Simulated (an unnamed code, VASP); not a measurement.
## AgBr: VASP beside the unnamed code

```
CELL_PARAMETERS angstrom
0.00000 2.89217 2.89217
2.89217 0.00000 2.89217
2.89217 2.89217 0.00000
ATOMIC_POSITIONS crystal
Ag 0.00000 0.00000 0.00000
Br 0.50000 0.50000 0.50000
```

Alike in both runs: task single point; functional PBE; k mesh 7 × 7 × 7; occupations fermi-dirac, width 0.02 eV; non-collinear spin, spin-orbit coupling.

|  | VASP | unnamed code |
| --- | --- | --- |
| version | VASP 6.6.1 | unnamed code |
| potentials or method | VASP PAW PBE potentials, release 64 (Ag, Br), cutoff 500 eV | all-electron LAPW |

```csv
,VASP,unnamed code,unnamed code less VASP
pressure (GPa),1.2,1.2,+0.02
net moment per atom (μB),0.00,0.00,0.000
```

The unnamed code ran all-electron here, and VASP with PAW potentials.
